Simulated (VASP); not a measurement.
Here is a VASP 6.6.1 calculation.

The input INCAR:

```
PREC     = Accurate       # precision mode
ENCUT    = 520            # plane-wave cutoff, eV
EDIFF    = 1E-6           # SCF threshold, eV
ISMEAR   = 0              # smearing method
SIGMA    = 0.1            # smearing width, eV
LREAL    = F              # projectors in reciprocal space
LASPH    = T              # aspherical terms in the spheres
NELM     = 100            # most SCF steps
ALGO     = Fast           # electronic algorithm
ISIF     = 2              # what is computed and relaxed
LWAVE    = F              # write WAVECAR
LCHARG   = F              # write CHGCAR
GGA      = PE             # functional
NBANDS   = 31             # bands
```

Contents of KPOINTS:

```
regular mesh
0
Gamma
  12 12 10
```

Contents of POSCAR:

```
ZnAu
1.0
    4.5058345070      0.0000000000      0.0000000000
   -2.2529172535      3.9021671483      0.0000000000
    0.0000000000      0.0000000000      5.1470018460
Zn Au
2 2
Direct
    0.3333333333      0.6666666667      0.7500000000
    0.6666666667      0.3333333333      0.2500000000
    0.3333333333      0.6666666667      0.2500000000
    0.6666666667      0.3333333333      0.7500000000
```

Potentials or basis: VASP PAW PBE potentials, release 64 (Zn, Au).

Command:

```bash
$ cat potpaw_PBE.64/Zn/POTCAR potpaw_PBE.64/Au/POTCAR > POTCAR
$ mpirun -np 1 vasp_std > vasp.out
```

Q: Estimate the pressure.

A: 0.2 GPa.

Q: Estimate the band gap on the k mesh.

A: Zero (bands 23 and 24 overlap by 5.97 eV).

Stress tensor (GPa, compression positive):
```
0.15 0.00 0.00
0.00 0.15 0.00
0.00 0.00 0.23
```

Caveat: spin-orbit coupling is left out, which moves the levels of the heavy elements.

The PBE single point behind this (4 atoms in its input) needed 2.2 min of wall time on one MPI rank of Intel Xeon 6975P-C (Granite Rapids). The host was shared with other jobs, which can slow a run.
